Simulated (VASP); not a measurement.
A run of VASP 6.6.1:

Contents of INCAR:

```
SYSTEM = Li
PREC     = Accurate       ! precision mode
ENCUT    = 520            ! plane-wave cutoff, eV
EDIFF    = 1E-6           ! SCF threshold, eV
ISMEAR   = -1             ! smearing method
SIGMA    = 0.08           ! smearing width, eV
LREAL    = .False.        ! projectors in reciprocal space
LASPH    = .True.         ! aspherical terms in the spheres
NELM     = 60             ! most SCF steps
ALGO     = Normal         ! electronic algorithm
ISIF     = 2              ! what is computed and relaxed
LWAVE    = .False.        ! write WAVECAR
LCHARG   = .False.        ! write CHGCAR
GGA      = CA             ! functional
NBANDS   = 12             ! bands
```

File KPOINTS:

```
regular mesh
0
Gamma
  12 12 12
  0 0 0
```

File POSCAR:

```
Li
1.0
    1.5504989657      0.8951809952      7.5883000000
   -1.5504989657      0.8951809952      7.5883000000
    0.0000000000     -1.7903619905      7.5883000000
Li
3
Direct
    0.0000000000      0.0000000000      0.0000000000
    0.2220000000      0.2220000000      0.2220000000
    0.7780000000      0.7780000000      0.7780000000
```

Potentials or basis: VASP PAW LDA potentials, release 64 (Li_sv).

Command:

```sh
$ cat potpaw_LDA.64/Li_sv/POTCAR > POTCAR
$ mpirun -np 1 vasp_std > vasp.out
```

Hardware: 1 thread of Intel Xeon 8259CL, on a shared host.

Question: Estimate the wall time of this run.

Answer: Wall time 14 min on 1 thread of Intel Xeon 8259CL, with other jobs on the host, peak memory 0.39 GiB. Counts: scf iterations 10, k points 189.
